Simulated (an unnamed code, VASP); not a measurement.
ZrC: VASP beside the unnamed code

```
CELL_PARAMETERS angstrom
3.35201 0.00000 0.00000
-1.67600 2.90292 0.00000
0.00000 0.00000 5.22198
ATOMIC_POSITIONS crystal
Zr 0.66667 0.33333 0.75000
Zr 0.33333 0.66667 0.25000
C 0.00000 0.00000 0.00000
C 0.00000 0.00000 0.50000
```

Alike in both runs: functional PBEsol; k mesh 12 × 12 × 8; occupations gaussian, width 0.1 eV; no spin polarisation.

The unnamed code relaxed the structure, and its values are those at the end. VASP's run is a single point on that final structure, the one shown.

```csv
,VASP,unnamed code
version,VASP 6.6.1,unnamed code
potentials or method,"VASP PAW PBE potentials, release 64 (Zr_sv, C), cutoff 520 eV","scalar-relativistic, plane waves, PAW"
valence electrons in the cell,32,32
```

```tsv
	VASP	unnamed code	unnamed code less VASP
gap on the k mesh at the Fermi level (eV)	none	none	-
pressure (GPa)	0.4	0.0	-0.38
```

VASP's potentials were made for PBE, not for PBEsol. A gap of «none» marks a metal or a gap that the smearing closes. The functional is the same, so the differences come from potentials, cutoffs and numerics.

Time and hardware:

|  | VASP | unnamed code |
| --- | --- | --- |
| wall time | not given | 32 s |
| run on | 1 core | 1 thread |
| processor | Intel Xeon 6975P-C | AMD EPYC 7R43 (Zen 3) |
| launch command | `mpirun -np 1 vasp_std > vasp.out` | `dft run input.yaml --threads 1 --pin off --max-ram 2560MiB --backend cpu --events-out ev --progress --plain --runs-dir out` |

Each time is that of a single run on a host shared with other jobs, which can slow it. The unnamed code's time covers its whole relaxation, of 5 steps. The unnamed code was a development build.
